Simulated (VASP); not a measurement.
**WSe2: single point with PBEsol**

The system is WSe2, a slab with vacuum.

```
W Se
1.0
     3.27079    0.00000    0.00000
    -1.63540    2.83259    0.00000
     0.00000    0.00000   29.18015
W Se
3 6
Cartesian
  1.6354 0.9442 0.0000
  0.0000 1.8884 22.5723
  0.0000 1.8884 6.6079
  0.0000 1.8884 1.6743
  1.6354 0.9442 24.2468
  1.6354 0.9442 8.2801
  0.0000 1.8884 27.5059
  1.6354 0.9442 20.9001
  1.6354 0.9442 4.9333
```

```yaml
Program: VASP 6.6.1
Task: single point
Functional: PBEsol
Potentials_or_basis: VASP PAW PBE potentials, release 64 (W_sv, Se)
Cutoff: 500 eV
k_mesh: 9 × 9 × 1
Occupations: gaussian, width 0.02 eV
Spin: no spin polarisation
Dipole_correction: no
Further_INCAR_settings: ALGO = Normal; EDIFF = 1e-06; NBANDS = 49
```

| Property | Result |
| --- | --- |
| Largest force | 0.063 eV/Å |
| Band gap on the k mesh | 1.33 eV (least direct gap 1.62 eV) |

Forces in eV/Å, atoms in the order of the input:
```
W    0.000  0.000  0.000
W    0.000  0.000  0.000
W    0.000  0.000  0.000
Se   0.000  0.000  0.062
Se   0.000  0.000  0.062
Se   0.000  0.000  0.063
Se   0.000  0.000 -0.062
Se   0.000  0.000 -0.063
Se   0.000  0.000 -0.062
```

Levels at points of the mesh, in eV from the valence-band top:
```csv
k point,band 35,band 36,band 37,band 38,band 39,band 40,band 41,band 42,band 43,band 44
"(0.00, 0.00, 0.00)",-1.30,-1.30,-0.80,-0.29,0.00,2.89,2.89,2.91,2.91,2.92
```

It took 4.2 min on 1 thread of Intel Xeon 8481C, with other jobs on the host, peak memory 0.4 GiB.

Caveat: there is no dipole correction, which matters where the two faces differ; the PAW data sets were made with another functional, which shifts forces and pressure a little; spin-orbit coupling is left out, which moves the levels of the heavy elements.
